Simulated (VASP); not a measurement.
A run of VASP 6.6.1 is set up as follows.

INCAR

```
PREC = Accurate
ENCUT = 520
EDIFF = 1E-6
ISMEAR = 0
SIGMA = 0.1
LREAL = False
LASPH = True
NELM = 60
ALGO = Normal
ISIF = 2
LWAVE = False
LCHARG = False
GGA = PE
NBANDS = 22
```

KPOINTS

```
Automatic mesh
0
Gamma
  6 6 2
```

POSCAR

```
Si2Br3
1.0
    4.5267759300      0.0000000000      0.0000000000
   -2.2633879600      3.9203029500      0.0000000000
    0.0000000000      0.0000000000      8.0397143700
Si Br
2 3
Direct
    0.3333333300      0.6666666700      0.4326587900
    0.6666666700      0.3333333300      0.5673412100
    0.5000000000      0.0000000000      0.0000000000
    0.0000000000      0.5000000000      0.0000000000
    0.5000000000      0.5000000000      0.0000000000
```

Potentials or basis: VASP PAW PBE potentials, release 64 (Si, Br).

The run is started by

```bash
$ cat potpaw_PBE.64/Si/POTCAR potpaw_PBE.64/Br/POTCAR > POTCAR
$ mpirun -np 1 vasp_std > vasp.out
```

(1) Predict the band gap on the k mesh.

(2) Estimate the largest force.

(3) Predict the pressure.

Answers

(1) zero (an odd number of electrons rules out a gap without spin polarisation).

(2) 2.257 eV/Å.

(3) 27.8 GPa.

Caveat: the k points lie up to 0.39 Å⁻¹ apart, too coarse for converged energies and pressures of a metal; an odd number of electrons without spin polarisation forces a metal; a magnetic or distorted state may lie lower.

The PBE single point behind this (5 atoms in its input) took 55 s on one MPI rank of Intel Xeon Platinum 8488C (Sapphire Rapids). The host was shared with other jobs, which can slow a run.
